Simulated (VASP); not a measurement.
Set up this calculation in VASP 6.6.1, as the native input.

* Task: relaxation of cell and atoms
* Functional: LDA
* Potentials or basis: VASP PAW LDA potentials, release 64 (Zn, Se)
* Cutoff: 500 eV
* k mesh: 12 × 12 × 12
* Occupations: fermi-dirac, width 0.05 eV
* Spin: no spin polarisation
* Dipole correction: no
* Further INCAR settings: ALGO = Normal; EDIFF = 1e-07; IBRION = 2; EDIFFG = -0.002; NSW = 100; ISIF = 3

The structure of ZnSe lies in POSCAR:

```
ZnSe
1.0
    0.0000000000      2.8338000000      2.8338000000
    2.8338000000      0.0000000000      2.8338000000
    2.8338000000      2.8338000000      0.0000000000
Zn Se
1 1
Direct
    0.0000000000      0.0000000000      0.0000000000
    0.7500000000      0.7500000000      0.7500000000
```

These files were run (other wordings do the same):

INCAR

```
SYSTEM = ZnSe
PREC = Accurate
ENCUT = 500
EDIFF = 1E-7
ISMEAR = -1
SIGMA = 0.05
LREAL = .FALSE.
LASPH = .TRUE.
NELM = 120
ALGO = Normal
ISIF = 3
LWAVE = .FALSE.
LCHARG = .FALSE.
IBRION = 2
NSW = 100
EDIFFG = -0.002
GGA_COMPAT = .FALSE.
NELMIN = 4
```

KPOINTS

```
Automatic mesh
0
G
  12 12 12
  0 0 0
```

Potentials or basis: VASP PAW LDA potentials, release 64 (Zn, Se).

Run with:

```console
$ cat potpaw_LDA.64/Zn/POTCAR potpaw_LDA.64/Se/POTCAR > POTCAR
$ mpirun -np 1 vasp_std > vasp.out
```

Results of the run:

| Quantity | Value |
| --- | --- |
| Relaxed volume | 21.68 Å³/atom |
| Relaxed cell | a = 3.943 Å, b = 3.943 Å, c = 3.943 Å, α = 60.00°, β = 60.00°, γ = 60.00° |
| Space group after relaxing (to 0.1 Å) | F-43m (No. 216) |
| Energy gained by relaxing | 10.8 meV/atom |
| Ionic steps | 3 |
| Pressure after relaxing | 0.0 GPa |
| Band gap on the k mesh | 1.27 eV |

It took 99 s on 1 thread of Intel(R) Xeon(R) Processor (Emerald Rapids) (shared host), peak memory 0.18 GiB.
